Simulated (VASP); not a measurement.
Here is a VASP 6.6.1 calculation.

INCAR

```
ALGO     = Normal         # electronic algorithm
EDIFF    = 1E-7           # SCF threshold, eV
EDIFFG   = -0.04          # ionic threshold
ENCUT    = 600            # plane-wave cutoff, eV
GGA      = PE             # functional
IBRION   = 2              # ionic algorithm
ISIF     = 3              # what is computed and relaxed
ISMEAR   = 0              # smearing method
LASPH    = True           # aspherical terms in the spheres
LCHARG   = False          # write CHGCAR
LREAL    = False          # projectors in reciprocal space
LWAVE    = False          # write WAVECAR
NELM     = 80             # most SCF steps
NSW      = 90             # ionic steps
PREC     = Accurate       # precision mode
SIGMA    = 0.1            # smearing width, eV
```

The input KPOINTS:

```
k-points
0
Gamma
  6 6 6
```

File POSCAR:

```
Tl
1.0
    2.1378857486      1.2343089125      3.9644528031
   -2.1378857486      1.2343089125      3.9644528031
    0.0000000000     -2.4686178249      3.9644528031
Tl
2
Direct
    0.2275400000      0.2275400000      0.2275400000
    0.7724600000      0.7724600000      0.7724600000
```

Potentials or basis: VASP PAW PBE potentials, release 64 (Tl_d).

The run is started by

```sh
$ cat potpaw_PBE.64/Tl_d/POTCAR > POTCAR
$ mpirun -np 1 vasp_std > vasp.out
```

Task: Estimate the relaxed cell.

Result: a = 5.822 Å, b = 5.822 Å, c = 5.822 Å, α = 36.45°, β = 36.45°, γ = 36.45°.

Task: What does it give for the relaxed volume?

Result: 31.18 Å³/atom.

Final structure:
```
Tl
1.0
     1.82084    1.05126    5.42884
    -1.82084    1.05126    5.42884
     0.00000   -2.10253    5.42884
Tl
2
Direct
  0.24992 0.24992 0.24992
  0.75008 0.75008 0.75008
```

Caveat: a cell axis changed by over 15 % at a fixed basis, so the end point is rough.

The PBE cell relaxation behind this (2 atoms in its input) took 6.1 min of wall time on one MPI rank of Intel Xeon 6975P-C (Granite Rapids). The host was shared with other jobs, which can slow a run.
